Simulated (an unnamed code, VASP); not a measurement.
## Two plane-wave programs on BaTiO3

```
CELL_PARAMETERS angstrom
3.99404 0.00000 0.00000
0.00000 3.99404 0.00000
0.00000 0.00000 3.99406
ATOMIC_POSITIONS crystal
Ba 0.50000 0.50000 0.58254
Ti 0.00000 0.00000 0.08254
O 0.00000 0.50000 0.08254
O 0.50000 0.00000 0.08254
O 0.00000 0.00000 0.58254
```

Alike in both runs: functional r2SCAN; k mesh 8 × 8 × 8; occupations gaussian, width 0.02 eV; no spin polarisation.

The unnamed code relaxed the structure, and its values are those at the end. VASP's run is a single point on that final structure, the one shown.

|  | VASP | unnamed code |
| --- | --- | --- |
| version | VASP 6.6.1 | unnamed code |
| potentials or method | VASP PAW PBE potentials, release 64 (Ba_sv, Ti_sv, O) | scalar-relativistic, plane waves, PAW |
| plane-wave cutoff (eV) | 660 | 500 |
| valence electrons in the cell | 40 | 40 |

```tsv
	VASP	unnamed code	unnamed code less VASP
gap on the k mesh at the Fermi level (eV)	2.15	2.17	+0.022
least direct gap on the mesh (eV)	2.30	2.28	-0.021
pressure (GPa)	1.8	0.0	-1.80
```

VASP's potentials were made for PBE, not for r2SCAN.

Neither program's run includes spin-orbit coupling.

Time and hardware:

- unnamed code: 65 s of wall time on 4 threads of an AMD EPYC (Zen 3), started by `dft run input.yaml --threads 4 --pin off --max-ram 10240MiB --backend cpu --events-out ev --progress --plain --runs-dir out`.

Each run was timed once on a shared host, so it is rough. The unnamed code's time covers its whole relaxation, of 7 steps. The unnamed code was a development build.
